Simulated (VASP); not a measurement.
# CdTe in VASP: a series of runs

CdTe is run at these levels: PBE, r2SCAN; tasks: single point.

Program: VASP 6.6.1. These are calculated values, not measurements. Logs are shortened: lines on timing, memory, paths and dates and some standing lists are left out, and cuts for length are marked.

### Step 1. The cell of the first run

The structure is trigonal, space group R3m (No. 160). The conventional cell has a = 4.615 Å, b = 4.615 Å, c = 11.403 Å, α = 90.00°, β = 90.00°, γ = 120.00°. Cd (site symmetry 3m) has 4 Te at 2.83 to 2.84 Å within 3.7 Å. Te (site symmetry 3m) has 4 Cd at 2.83 to 2.84 Å within 3.7 Å.

### Step 2. Single point, PBE (epitaxial 111 strain -0.5%)

The input, INCAR:

```
PREC = Accurate
ENCUT = 520
EDIFF = 1E-6
ISMEAR = -1
SIGMA = 0.02
LREAL = False
LASPH = True
NELM = 60
ALGO = Normal
ISIF = 2
LWAVE = False
LCHARG = True
GGA = PE
LELF = True
LVHAR = True
NBANDS = 16
```

The input, KPOINTS:

```
regular mesh
0
Gamma
  6 6 6
```

The input, POSCAR:

```
CdTe
1.0
    0.0188925545      3.2824478948      3.2824478948
    3.2824478948      0.0188925545      3.2824478948
    3.2824478948      3.2824478948      0.0188925545
Cd Te
1 1
Direct
    0.0005719594      0.0005719594      0.0005719594
    0.2494280406      0.2494280406      0.2494280406
```

Potentials or basis: VASP PAW PBE potentials, release 64 (Cd, Te).

Run with:

```console
cat potpaw_PBE.64/Cd/POTCAR potpaw_PBE.64/Te/POTCAR > POTCAR
mpirun -np 1 vasp_std > vasp.out
```

OUTCAR:

```text
PREC = Accurate
   ENCUT = 520
   EDIFF = 1E-6
   ISMEAR = -1
   LREAL = False
   LASPH = True
   NELM = 60
   ISIF = 2
   GGA = PE

 ion  position               nearest neighbor table
   1  0.001  0.001  0.001-   2 2.83   2 2.83   2 2.83   2 2.84
   2  0.249  0.249  0.249-   1 2.83   1 2.83   1 2.83   1 2.84

  LATTYP: Found a trigonal (rhomboedric) cell.
 ALAT       =     4.6421207753
 COS(alpha) =     0.5057472527

  Lattice vectors:

 A1 = (   0.0188925545,   3.2824478948,   3.2824478948)
 A2 = (   3.2824478948,   0.0188925545,   3.2824478948)
 A3 = (   3.2824478948,   3.2824478948,   0.0188925545)

Analysis of symmetry for initial positions (statically):
=====================================================================
 Subroutine PRICEL returns:
 Original cell was already a primitive cell.

 Routine SETGRP: Setting up the symmetry group for a
 trigonal (rhombohedral) supercell.

 Subroutine GETGRP returns: Found  6 space group operations
 (whereof  6 operations were pure point group operations)
 out of a pool of 12 trial point group operations.

The static configuration has the point symmetry C_3v.

Analysis of symmetry for dynamics (positions and initial velocities):
=====================================================================
 Subroutine PRICEL returns:
 Original cell was already a primitive cell.

 Routine SETGRP: Setting up the symmetry group for a
 trigonal (rhombohedral) supercell.

 Subroutine GETGRP returns: Found  6 space group operations
 (whereof  6 operations were pure point group operations)
 out of a pool of 12 trial point group operations.

The dynamic configuration has the point symmetry C_3v.

 Subroutine INISYM returns: Found  6 space group operations
 (whereof  6 operations are pure point group operations),
 and found     1 'primitive' translations

----------------------------------------------------------------------------------------

                                     Primitive cell

  volume of cell :      70.1226

  direct lattice vectors                    reciprocal lattice vectors
     0.018892554  3.282447895  3.282447895    -0.153646783  0.152767510  0.152767510
     3.282447895  0.018892554  3.282447895     0.152767510 -0.153646783  0.152767510
     3.282447895  3.282447895  0.018892554     0.152767510  0.152767510 -0.153646783

  length of vectors
     4.642120775  4.642120775  4.642120775     0.265109709  0.265109709  0.265109709

  position of ions in fractional coordinates (direct lattice)
     0.000571959  0.000571959  0.000571959
     0.249428041  0.249428041  0.249428041

  ion indices of the primitive-cell ions
   primitive index   ion index
                 1           1
                 2           2

----------------------------------------------------------------------------------------

 KPOINTS: regular mesh

Automatic generation of k-mesh.
 Grid dimensions read from file:
 generate k-points for:    6    6    6

 Generating k-lattice:

  Cartesian coordinates                     Fractional coordinates (reciprocal lattice)
    -0.025607797  0.025461252  0.025461252     0.166666667 -0.000000000 -0.000000000
     0.025461252 -0.025607797  0.025461252    -0.000000000  0.166666667 -0.000000000
     0.025461252  0.025461252 -0.025607797    -0.000000000 -0.000000000  0.166666667

  Length of vectors
     0.044184951  0.044184951  0.044184951

  Shift w.r.t. Gamma in fractional coordinates (k-lattice)
     0.000000000  0.000000000  0.000000000

 Subroutine IBZKPT returns following result:
 ===========================================

 Found     32 irreducible k-points:

 Following reciprocal coordinates:
            Coordinates               Weight
  0.000000  0.000000  0.000000      1.000000
  0.166667  0.000000  0.000000      6.000000
  0.333333 -0.000000 -0.000000      6.000000
  0.500000  0.000000  0.000000      3.000000
  0.166667  0.166667 -0.000000      6.000000
  0.333333  0.166667 -0.000000     12.000000
[... 16 lines left out ...]
  0.500000  0.500000  0.166667      6.000000
 -0.333333  0.500000  0.166667     12.000000
 [... further k-points ...]
   k-points           NKPTS =     32   k-points in BZ     NKDIM =     32   number of bands    NBANDS=     16
   number of dos      NEDOS =    301   number of ions     NIONS =      2
   total plane-waves  NPLWV =  46656
   dimension x,y,z NGX =    36 NGY =   36 NGZ =   36
   dimension x,y,z NGXF=    72 NGYF=   72 NGZF=   72
   ions per type =               1   1
   NGX,Y,Z   is equivalent  to a cutoff of  12.89, 12.89, 12.89 a.u.
   NGXF,Y,Z  is equivalent  to a cutoff of  25.78, 25.78, 25.78 a.u.
 SYSTEM =  unknown system
   PREC   = accura    normal or accurate (medium, high low for compatibility)
   ISTART =      0    job   : 0-new  1-cont  2-samecut
   ICHARG =      2    charge: 1-file 2-atom 10-const
   ISPIN  =      1    spin polarized calculation?
   LNONCOLLINEAR =      F non collinear calculations
   LSORBIT =      F    spin-orbit coupling
   LASPH  =      T    aspherical Exc in radial PAW
   ENCUT  =  520.0 eV  38.22 Ry    6.18 a.u.   8.63  8.63  8.63*2*pi/ulx,y,z
   NELM   =     60;   NELMIN=  2; NELMDL= -5     # of ELM steps
   EDIFF  = 0.1E-05   stopping-criterion for ELM
   LREAL  =      F    real-space projection
   EDIFFG = 0.1E-04   stopping-criterion for IOM
   NSW    =      0    number of steps for IOM
   IBRION =     -1    ionic relax: 0-MD 1-quasi-New 2-CG
   NFREE  =      0    steps in history (QN), initial steepest desc. (CG)
   ISIF   =      2    stress and relaxation
   ISYM   =      2    0-nonsym 1-usesym 2-fastsym
   POTIM  = 0.5000    time-step for ionic-motion
   TEBEG  =    0.0;   TEEND  =   0.0 temperature during run
   PSTRESS=    0.0 pullay stress
   NELECT =      18.0000    total number of electrons
   NUPDOWN=      -1.0000    fix difference up-down
   EMIN   =  10.00;   EMAX   =-10.00  energy-range for DOS
   EFERMI =   0.00;   METHOD = LEGACY
   ISMEAR =    -1;   SIGMA  =   0.02  broadening in eV -4-tet -1-fermi 0-gaus
   EFERMI_NEDOS =   21; number of points for ismear=-14 and -15
   IALGO  =     38    algorithm
   IMIX   =      4    mixing-type and parameters
     AMIX     =   0.40;   BMIX     =  1.00
     AMIX_MAG =   1.60;   BMIX_MAG =  1.00
  volume/ion in A,a.u.               =      35.06       236.61
  Fermi-wavevector in a.u.,A,eV,Ry     =   1.040430  1.966128 14.728246  1.082496
  Thomas-Fermi vector in A             =   2.175006
   LORBIT       =      0    0 simple, 1 ext, 2 COOP (PROOUT), +10 PAW based schemes
   GGA     = PE    functional components
   LHFCALC =     F    Hartree Fock is set to
   AEXX    =    0.0000 exact exchange contribution
   IVDW    =     0    specifies the selected vdW correction
   LEPSILON=     F    determine dielectric tensor
   LRPA    =     F    only Hartree local field effects (RPA)
 non-spin polarized calculation
  energy-cutoff  :      520.00
  volume of cell :       70.12
 maximum number of plane-waves:      1905
 NGX is ok and might be reduce to    36
   NGX = 17   NGY = 17   NGZ = 17

 number of electron      18.0000003 magnetization

 Free energy of the ion-electron system (eV)
  ---------------------------------------------------
  ext. energy  EPLUGINS =         0.00000000
  ---------------------------------------------------
  free energy    TOTEN  =        -4.79587925 eV

  energy without entropy =       -4.79587925  energy(sigma->0) =       -4.79587925

 E-fermi :   2.4357     XC(G=0):  -8.4513

 val. band max:        2.0970275116   @ k =   0.0000   0.0000   0.0000
 cond. band min:       2.7610687395   @ k =   0.0000   0.0000   0.0000
 fundamental gap:      0.6640412280
 Fermi energy:         2.4356737267

 k-point     1 :       0.0000    0.0000    0.0000
  band No.  band energies     occupation
      1      -8.9233      2.00000
      2      -6.1095      2.00000
      3      -6.1079      2.00000
      4      -6.1079      2.00000
      5      -5.8698      2.00000
      6      -5.8698      2.00000
[... 8 lines left out ...]
     15      11.3861      0.00000
     16      11.3861      0.00000

 k-point     2 :       0.1667    0.0000    0.0000
  band No.  band energies     occupation
      1      -8.8300      2.00000
      2      -6.0921      2.00000
      3      -6.0910      2.00000
      4      -6.0273      2.00000
      5      -5.8711      2.00000
      6      -5.8706      2.00000
[... 8 lines left out ...]
     15      10.5221      0.00000
     16      10.5582      0.00000

 k-point     3 :       0.3333   -0.0000   -0.0000
  band No.  band energies     occupation
      1      -8.6441      2.00000
      2      -6.0621      2.00000
      3      -6.0620      2.00000
      4      -5.8678      2.00000
      5      -5.8663      2.00000
      6      -5.7638      2.00000
[... 8 lines left out ...]
     15      10.8793      0.00000
     16      10.9782      0.00000

 k-point     4 :       0.5000    0.0000    0.0000
  band No.  band energies     occupation
      1      -8.5533      2.00000
      2      -6.0508      2.00000
      3      -6.0504      2.00000
      4      -5.8624      2.00000
      5      -5.8603      2.00000
      6      -5.5373      2.00000
[... 8 lines left out ...]
     15      12.2512      0.00000
     16      12.3936      0.00000
[... 324 lines left out ...]
 k-point    22 :      -0.1667    0.3333    0.1667
  band No.  band energies     occupation
      1      -8.5272      2.00000
      2      -6.0213      2.00000
      3      -6.0138      2.00000
      4      -5.9063      2.00000
      5      -5.8577      2.00000
      6      -5.5654      2.00000
[... 8 lines left out ...]
     15      12.2976      0.00000
     16      13.4127      0.00000

 k-point    23 :       0.5000    0.5000    0.1667
  band No.  band energies     occupation
      1      -8.4722      2.00000
      2      -5.9964      2.00000
      3      -5.9809      2.00000
      4      -5.9283      2.00000
      5      -5.8499      2.00000
      6      -5.4576      2.00000
[... 8 lines left out ...]
     15      12.6470      0.00000
     16      13.3599      0.00000

 k-point    24 :      -0.3333    0.5000    0.1667
  band No.  band energies     occupation
      1      -8.4437      2.00000
      2      -5.9888      2.00000
      3      -5.9861      2.00000
      4      -5.9126      2.00000
      5      -5.8576      2.00000
      6      -5.3561      2.00000
[... 8 lines left out ...]
     15      13.0146      0.00000
     16      13.3499      0.00000

 [... further k-points ...]
[... 5 lines left out ...]
  --------------------------------------------------------------------------------------
  -------------------------------------------------------------------------------------
  Total        0.6103520      0.6103520      0.6103520     -0.0477751     -0.0477751     -0.0477751
  in kB       13.9454700     13.9454700     13.9454700     -1.0915775     -1.0915775     -1.0915775
  external PRESSURE =      13.9454700 kB  Pullay stress =       0.0000000 kB

 VOLUME and BASIS-vectors are now :
 -----------------------------------------------------------------------------
  energy-cutoff  :      520.00
  volume of cell :       70.12
      direct lattice vectors                 reciprocal lattice vectors
     0.018892554  3.282447895  3.282447895    -0.153646783  0.152767510  0.152767510
     3.282447895  0.018892554  3.282447895     0.152767510 -0.153646783  0.152767510
     3.282447895  3.282447895  0.018892554     0.152767510  0.152767510 -0.153646783

 POSITION                                       TOTAL-FORCE (eV/Angst)
 -----------------------------------------------------------------------------------
      0.00377      0.00377      0.00377         0.000520      0.000520      0.000520
      1.64218      1.64218      1.64218        -0.000520     -0.000520     -0.000520
 -----------------------------------------------------------------------------------
    total drift:                               -0.000186     -0.000186     -0.000186

  FREE ENERGIE OF THE ION-ELECTRON SYSTEM (eV)
  ---------------------------------------------------
  free  energy   TOTEN  =        -4.7958792475 eV

  energy  without entropy=       -4.7958792469  energy(sigma->0) =       -4.79587925
```

Run time: 25 s. Hardware: 1 thread of Intel Xeon Platinum 8559C (Emerald Rapids), shared host; peak memory 0.21 GiB.

What came out:

- Free energy: -4.7959 eV
- Pressure: 1.4 GPa
- Band gap on the k mesh: 0.66 eV, direct

Caveat: the cell differs from its parent crystal (epitaxial 111 strain -0.5%); spin-orbit coupling is left out, which moves the levels of the heavy elements.

(Continued in part 2 of 2.)
